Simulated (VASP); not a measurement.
Here is a VASP 6.6.1 calculation.

File INCAR:

```
SYSTEM = MgSe
ALGO = Normal
EDIFF = 1E-6
ENCUT = 600
GGA = PE
GGA_COMPAT = .False.
ISIF = 2
ISMEAR = -1
LASPH = .True.
LCHARG = .False.
LREAL = .False.
LWAVE = .False.
NBANDS = 11
NELM = 120
PREC = Accurate
SIGMA = 0.02
```

File KPOINTS:

```
k-points
0
Gamma
  8 8 8
  0 0 0
```

Contents of POSCAR:

```
MgSe
1.0
    0.0000000000      2.9735414862      2.9438060713
    2.9735414862      0.0000000000      2.9438060713
    2.9735414862      2.9735414862      0.0000000000
Mg Se
1 1
Direct
    0.0000000000      0.0000000000      0.0000000000
    0.2500000000      0.2500000000      0.2500000000
```

Potentials or basis: VASP PAW PBE potentials, release 64 (Mg, Se).

Command:

```sh
$ cat potpaw_PBE.64/Mg/POTCAR potpaw_PBE.64/Se/POTCAR > POTCAR
$ mpirun -np 1 vasp_std > vasp.out
```

Predict the band gap on the k mesh.

2.66 eV, direct.

Estimate the pressure.

1.6 GPa.

Stress tensor (GPa, compression positive):
```
1.55 0.00 0.00
0.00 1.55 0.00
0.00 0.00 1.71
```

Caveat: the cell differs from its parent crystal (uniaxial z strain -1.0%).

Run time: the PBE single point behind this (2 atoms in its input) needed 24 s of wall time on one MPI rank of AMD EPYC 9R45 (Zen 5). The host was shared with other jobs.
